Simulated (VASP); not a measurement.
# Al6H in VASP: notebook, part 2 of 2

VASP 6.6.1.

## (4) Single point, PBE

Contents of INCAR:

```
ALGO     = Normal         # electronic algorithm
DIPOL    = 0.5 0.5 0.300
EDIFF    = 1E-7           # SCF threshold, eV
ENCUT    = 520            # plane-wave cutoff, eV
GGA      = PE             # functional
IDIPOL   = 3            
ISIF     = 2              # what is computed and relaxed
ISMEAR   = 0              # smearing method
LASPH    = T              # aspherical terms in the spheres
LCHARG   = T              # write CHGCAR
LDIPOL   = T            
LELF     = T              # ELF
LREAL    = F              # projectors in reciprocal space
LVACPOTAV= T            
LVHAR    = T            
LWAVE    = F              # write WAVECAR
NBANDS   = 32             # bands
NELM     = 60             # most SCF steps
PREC     = Accurate       # precision mode
SIGMA    = 0.1            # smearing width, eV
```

Contents of KPOINTS:

```
k-points
0
Gamma
  6 6 1
```

Contents of POSCAR:

```
Al6H
1.0
    5.7143028096      0.0000000000      0.0000000000
   -2.8571514048      4.9487313980      0.0000000000
    0.0000000000      0.0000000000     22.6016424636
Al H
12 2
Direct
    0.3333333333      0.1666666667      0.1769782885
    0.3333333333      0.6666666667      0.1769782885
    0.8333333333      0.1666666667      0.1769782885
    0.8333333333      0.6666666667      0.1769782885
    0.1666666667      0.3333333333      0.2787817904
    0.1666666667      0.8333333333      0.2787817904
    0.6666666667      0.3333333333      0.2787817904
    0.6666666667      0.8333333333      0.2787817904
    0.0000000000      0.0000000000      0.3805759903
    0.0000000000      0.5000000000      0.3805759903
    0.5000000000      0.0000000000      0.3805759903
    0.5000000000      0.5000000000      0.3805759903
    0.1370922758      0.2741845515      0.4288025739
    0.3629077242      0.7258154485      0.4288025739
```

Launch:

```sh
$ cat potpaw_PBE.64/Al/POTCAR potpaw_PBE.64/H/POTCAR > POTCAR
$ mpirun -np 1 vasp_std > vasp.out
```

Wall time 6.2 min (1 thread of AMD EPYC 9R45 (Zen 5), shared host); peak memory 0.69 GiB.

It converged, with:

```yaml
Free_energy: -48.0217 eV
Largest_force: 0.426 eV/Å
Band_gap_on_the_k_mesh: zero (bands 19 and 20 overlap by 1.13 eV)
```

Forces in eV/Å, atoms in the order of the input:
```
Al   0.026 -0.055 -0.118
Al   0.000  0.052 -0.026
Al  -0.026 -0.055 -0.118
Al   0.000  0.037 -0.179
Al   0.000 -0.016  0.297
Al   0.016 -0.005  0.121
Al   0.000  0.125 -0.156
Al  -0.016 -0.005  0.121
Al   0.000 -0.220 -0.037
Al  -0.325 -0.090  0.199
Al   0.000  0.392 -0.165
Al   0.325 -0.090  0.199
H    0.000  0.244  0.021
H    0.000 -0.313 -0.160
```

Levels at points of the mesh, in eV from the Fermi level:
```csv
k point,band 16,band 17,band 18,band 19,band 20,band 21,band 22,band 23
"(0.00, 0.00, 0.00)",-2.85,-1.93,-1.18,-0.62,-0.58,-0.32,-0.31,0.08
"(0.50, 0.00, 0.00)",-0.63,-0.53,-0.33,0.05,0.56,0.82,0.88,1.21
"(0.00, 0.50, 0.00)",-0.61,-0.55,-0.37,0.01,0.32,0.76,1.09,1.20
```

## (5) Single point, PBE

Contents of INCAR:

```
ALGO = Normal ; DIPOL = 0.5 0.5 0.304
EDIFF = 1E-6 ; ENCUT = 520
GGA = PE ; IDIPOL = 3
ISIF = 2 ; ISMEAR = 0
LASPH = True ; LCHARG = False
LDIPOL = True ; LREAL = False
LWAVE = False ; NBANDS = 32
NELM = 100 ; PREC = Accurate
SIGMA = 0.1
```

KPOINTS is that of step 4.

POSCAR, as its differences from that of step 4:

```diff
@@ -20,3 +20,3 @@
     0.5000000000      0.5000000000      0.3805759903
-    0.1370922758      0.2741845515      0.4288025739
-    0.3629077242      0.7258154485      0.4288025739
+    0.1370922758      0.2741845515      0.4571191001
+    0.3629077242      0.7258154485      0.4571191001
```

Launch:

```sh
$ cat potpaw_PBE.64/Al/POTCAR potpaw_PBE.64/H/POTCAR > POTCAR
$ mpirun -np 1 vasp_std > vasp.out
```

Wall time 5.3 min (1 thread of AMD EPYC 9R45 (Zen 5), shared host); peak memory 0.69 GiB.

The run converged. Its results:

```yaml
Free_energy: -46.9432 eV
Largest_force: 1.410 eV/Å
Band_gap_on_the_k_mesh: zero (bands 19 and 20 overlap by 1.20 eV)
```

Forces on the atoms (eV/Å):
```
Al   0.084 -0.029 -0.128
Al   0.000  0.048 -0.041
Al  -0.084 -0.029 -0.128
Al   0.000 -0.029 -0.228
Al   0.000 -0.056  0.293
Al  -0.003 -0.002  0.069
Al   0.000  0.138 -0.212
Al   0.003 -0.002  0.069
Al   0.000  0.527  0.943
Al   0.002 -0.066  0.588
Al   0.000 -0.392  0.849
Al  -0.002 -0.066  0.588
H    0.000 -0.340 -1.283
H    0.000  0.301 -1.377
```

Levels at points of the mesh, in eV from the Fermi level:
```
           k point  band 15  band 16  band 17  band 18  band 19  band 20  band 21  band 22
(0.00, 0.00, 0.00)    -2.76    -2.74    -1.58    -1.26    -0.42    -0.39    -0.19    -0.17
(0.50, 0.00, 0.00)    -0.66    -0.53    -0.42    -0.23     0.03     0.17     0.94     0.97
(0.00, 0.50, 0.00)    -0.60    -0.52    -0.42    -0.25    -0.06     0.26     0.91     1.12
```

## (6) Single point, PBE

Contents of INCAR:

```
SYSTEM = Al6H
PREC = Accurate ; ENCUT = 520
EDIFF = 1E-6 ; ISMEAR = 0
SIGMA = 0.1 ; LREAL = .FALSE.
LASPH = .TRUE. ; NELM = 60
ALGO = Normal ; ISIF = 2
LWAVE = .FALSE. ; LCHARG = .TRUE.
LDIPOL = .TRUE. ; IDIPOL = 3
DIPOL = 0.5 0.5 0.298 ; GGA = PE
LELF = .TRUE. ; LVHAR = .TRUE.
LVACPOTAV = .TRUE. ; NBANDS = 32
```

Contents of KPOINTS:

```
Automatic mesh
0
G
  6 6 1
  0 0 0
```

POSCAR, as its differences from that of step 5:

```diff
@@ -20,3 +20,3 @@
     0.5000000000      0.5000000000      0.3805759903
-    0.1370922758      0.2741845515      0.4571191001
-    0.3629077242      0.7258154485      0.4571191001
+    0.2171633017      0.4343266034      0.4146443109
+    0.2828366983      0.5656733966      0.4146443109
```

Potentials or basis: VASP PAW PBE potentials, release 64 (Al, H).

Launch:

```sh
$ cat potpaw_PBE.64/Al/POTCAR potpaw_PBE.64/H/POTCAR > POTCAR
$ mpirun -np 1 vasp_std > vasp.out
```

Run time: 5.2 min. Hardware: 1 thread of AMD EPYC 9R45 (Zen 5), shared host; peak memory 0.69 GiB.

The run converged. Its results:

```
Free energy            : -45.4968 eV
Largest force          : 8.888 eV/Å
Band gap on the k mesh : zero (bands 19 and 20 overlap by 0.80 eV)
```

Forces on the atoms (eV/Å):
```
Al   0.041 -0.058 -0.074
Al   0.000  0.041  0.042
Al  -0.041 -0.058 -0.074
Al   0.000  0.102 -0.097
Al   0.000  0.147  0.281
Al  -0.077  0.001 -0.002
Al   0.000 -0.036 -0.034
Al   0.077  0.001 -0.002
Al   0.000 -0.337 -0.089
Al  -3.145 -0.072 -1.747
Al   0.000  0.449 -0.128
Al   3.145 -0.072 -1.747
H    0.000 -8.679  1.917
H    0.000  8.571  1.755
```

Levels at points of the mesh, in eV from the Fermi level:
```tsv
k point	band 17	band 18	band 19	band 20	band 21	band 22
(0.00, 0.00, 0.00)	-2.01	-0.98	-0.88	-0.49	-0.34	-0.29
(0.50, 0.00, 0.00)	-0.60	-0.39	-0.07	0.52	0.72	1.05
(0.00, 0.50, 0.00)	-0.54	-0.43	-0.06	0.47	0.61	0.96
```

## (7) Single point, PBE

Contents of INCAR:

```
  ALGO = Normal
  DIPOL = 0.5 0.5 0.302
  EDIFF = 1E-6
  ENCUT = 520
  GGA = PE
  IDIPOL = 3
  ISIF = 2
  ISMEAR = 0
  LASPH = T
  LCHARG = F
  LDIPOL = T
  LREAL = F
  LWAVE = F
  NBANDS = 32
  NELM = 60
  PREC = Accurate
  SIGMA = 0.1
```

Contents of KPOINTS:

```
k-points
0
Gamma
  6 6 1
```

POSCAR, as its differences from that of step 6:

```diff
@@ -20,3 +20,3 @@
     0.5000000000      0.5000000000      0.3805759903
-    0.2171633017      0.4343266034      0.4146443109
-    0.2828366983      0.5656733966      0.4146443109
+    0.2171633017      0.4343266034      0.4429608370
+    0.2828366983      0.5656733966      0.4429608370
```

Launch:

```sh
$ cat potpaw_PBE.64/Al/POTCAR potpaw_PBE.64/H/POTCAR > POTCAR
$ mpirun -np 1 vasp_std > vasp.out
```

It took 4.8 min on 1 thread of AMD EPYC 9R45 (Zen 5), shared host; peak memory 0.67 GiB.

Results (log left out):

| Property | Result |
| --- | --- |
| Free energy | -47.2145 eV |
| Largest force | 6.558 eV/Å |
| Band gap on the k mesh | zero (bands 19 and 20 overlap by 0.93 eV) |

Forces on the atoms (eV/Å):
```
Al   0.099 -0.100 -0.113
Al   0.000  0.065 -0.083
Al  -0.099 -0.100 -0.113
Al   0.000  0.128 -0.118
Al   0.000  0.077  0.161
Al  -0.089  0.037 -0.052
Al   0.000  0.042  0.010
Al   0.089  0.037 -0.052
Al   0.000 -0.098 -0.040
Al  -0.793 -0.034 -0.740
Al   0.000  0.138 -0.108
Al   0.793 -0.034 -0.740
H    0.000 -6.472  1.062
H    0.000  6.312  0.926
```

Levels at points of the mesh, in eV from the Fermi level:
| k point | band 15 | band 16 | band 17 | band 18 | band 19 | band 20 | band 21 | band 22 | band 23 | band 24 |
| --- | --- | --- | --- | --- | --- | --- | --- | --- | --- | --- |
| (0.00, 0.00, 0.00) | -2.82 | -2.73 | -2.29 | -0.65 | -0.65 | -0.38 | -0.21 | -0.17 | -0.01 | 1.05 |
| (0.50, 0.00, 0.00) | -0.91 | -0.51 | -0.49 | -0.24 | -0.18 | 0.76 | 0.90 | 1.14 | 1.39 | 1.44 |
| (0.00, 0.50, 0.00) | -0.84 | -0.50 | -0.41 | -0.27 | -0.24 | 0.79 | 0.81 | 1.12 | 1.34 | 1.51 |

## (8) Summary

```csv
cell,gap on the mesh (eV),largest force (eV/Å)
"as given, atomic positions A",none,1.14
"as given, atomic positions B",none,4.35
"as given, atomic positions C",none,0.43
"as given, atomic positions D",none,1.41
"as given, atomic positions E",none,8.89
"as given, atomic positions F",none,6.56
```

Alike in all rows: task single point; level PBE; potentials or basis VASP PAW PBE potentials, release 64 (Al, H); no spin polarisation; k mesh 6 × 6 × 1; cutoff (eV) 520; smearing gaussian 0.1 eV.

Total energies depend on the potentials used, so only differences within one code and one set of settings carry meaning.
